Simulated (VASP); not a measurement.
**HC4: single point with PBE+D3(BJ)**

HC4, a slab with vacuum:

```
CELL_PARAMETERS angstrom
4.93130 0.00000 0.00000
-2.46565 4.27064 0.00000
0.00000 0.00000 18.00003
ATOMIC_POSITIONS crystal
C 0.33333 0.16667 0.22222
C 0.33333 0.66667 0.22222
C 0.83333 0.16667 0.22222
C 0.83333 0.66667 0.22222
C 0.16667 0.33333 0.22222
C 0.16667 0.83333 0.22222
C 0.66667 0.33333 0.22222
C 0.66667 0.83333 0.22222
H 0.26743 0.16667 0.28278
H 0.39924 0.16667 0.28278
```

| Property | Result |
| --- | --- |
| Program | VASP 6.6.1 |
| Task | single point |
| Functional | PBE |
| Dispersion | D3(BJ) |
| Potentials or basis | VASP PAW PBE potentials, release 64 (C, H) |
| Cutoff | 520 eV |
| k mesh | 6 × 6 × 1 |
| Occupations | gaussian, width 0.1 eV |
| Spin | no spin polarisation |
| Dipole correction | yes |
| Further INCAR settings | ALGO = Normal; EDIFF = 1e-07; NBANDS = 28 |

- Largest force: 9.298 eV/Å
- Band gap on the k mesh: 0.78 eV (least direct gap 0.95 eV)
- Dispersion energy per atom: -0.081 eV

Forces in eV/Å, atoms in the order of the input:
```
C    0.000 -0.504 -2.382
C   -0.272 -0.026 -0.223
C    0.000  0.159 -0.270
C    0.272 -0.026 -0.223
C   -3.633  2.175 -2.622
C    0.000 -4.205 -2.840
C    3.633  2.175 -2.622
C    0.000  0.018  0.478
H   -7.602  0.117  5.351
H    7.602  0.117  5.351
```

Levels at points of the mesh, in eV from the valence-band top:
| k point | band 15 | band 16 | band 17 | band 18 | band 19 | band 20 |
| --- | --- | --- | --- | --- | --- | --- |
| (0.00, 0.00, 0.00) | -2.71 | -2.58 | -0.17 | 0.78 | 1.19 | 1.52 |
| (0.50, 0.00, 0.00) | -4.27 | -3.07 | 0.00 | 2.39 | 2.46 | 4.17 |
| (0.00, 0.50, 0.00) | -4.25 | -3.21 | 0.00 | 2.18 | 2.50 | 4.32 |

It took 2.5 min on 1 thread of Intel Xeon 8481C, on a shared host, peak memory 0.57 GiB.
